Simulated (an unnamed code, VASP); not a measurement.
## One calculation of MgF2, two programs

```
CELL_PARAMETERS angstrom
4.62130 0.00000 0.00000
0.00000 4.62130 0.00000
0.00000 0.00000 3.01590
ATOMIC_POSITIONS crystal
Mg 0.00000 0.00000 0.00000
Mg 0.50000 0.50000 0.50000
F 0.30280 0.30280 0.00000
F 0.19720 0.80280 0.50000
F 0.69720 0.69720 0.00000
F 0.80280 0.19720 0.50000
```

Alike in both runs: task electric field gradients; functional PBE; k mesh 5 × 5 × 7; occupations fermi-dirac, width 0.02 eV; no spin polarisation.

|  | VASP | unnamed code |
| --- | --- | --- |
| version | VASP 6.6.1 | unnamed code |
| potentials or method | VASP PAW PBE potentials, release 64 (Mg, F), cutoff 520 eV | all-electron PAW with datasets made for the crystal, scalar-relativistic |

```csv
,VASP,unnamed code,unnamed code less VASP
gap on the k mesh at the Fermi level (eV),7.20,7.23,+0.026
pressure (GPa),5.4,6.2,+0.89
"traceless stress, the component that is largest in VASP (GPa)",1.30,1.32,+0.026
rms of the force components (eV/Å),0.025,0.027,+0.0017
size of Vzz on the site where it differs most (V/Å²),5.6,6.2,+0.58
```

Atom by atom the forces differ by 0.002 eV/Å (rms over components). The unnamed code ran all-electron here, and VASP with PAW potentials.

Cost of the runs:

- unnamed code: 10 s of wall time on 2 threads of an Intel Xeon 6975P-C (Granite Rapids), started by `dft run input.yaml --threads 2 --pin off --max-ram 6144MiB --backend cpu --events-out ev --progress --plain --runs-dir out`.

Each time is that of a single run on a host shared with other jobs, which can slow it. A time includes anything else that the run computed. The unnamed code was a development build. These times show the scale of the cost.
